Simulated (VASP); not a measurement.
## BeS: single point with PBEsol

BeS:

```
Be S
1.0
     3.37140    0.00000    0.00000
    -1.68570    2.91972    0.00000
     1.68570   -0.97324    2.80961
Be S
1 1
Direct
  0.99918 0.00082 0.00246
  0.75082 0.24918 0.74754
```

```yaml
Program: VASP 6.6.1
Task: single point
Functional: PBEsol
Potentials_or_basis: VASP PAW PBE potentials, release 64 (Be, S)
Cutoff: 600 eV
k_mesh: 9 × 9 × 9
Occupations: gaussian, width 0.02 eV
Spin: no spin polarisation
Dipole_correction: no
Further_INCAR_settings: ALGO = Normal; EDIFF = 1e-06; NBANDS = 11
```

```
Pressure               : 2.6 GPa
Largest force          : 0.003 eV/Å
Band gap on the k mesh : 2.89 eV, indirect (least direct gap 5.28 eV)
```

Forces on the atoms (eV/Å):
```
Be   0.000  0.000  0.003
S    0.000  0.000 -0.003
```

Stress tensor (GPa, compression positive):
```
3.77 0.00 0.00
0.00 3.77 0.00
0.00 0.00 0.20
```

Levels at points of the mesh, in eV from the valence-band top:
```tsv
k point	band 1	band 2	band 3	band 4	band 5	band 6	band 7	band 8
(0.00, 0.00, 0.00)	-13.99	-0.18	0.00	0.00	5.28	5.63	5.63	5.98
```

It took 27 s on 1 thread of Intel(R) Xeon(R) Platinum 8375C CPU @ 2.90GHz (Ice Lake), on a shared host, peak memory 0.17 GiB.

Caveat: the PAW data sets were made with another functional, which shifts forces and pressure a little. A k mesh can miss the band edges.
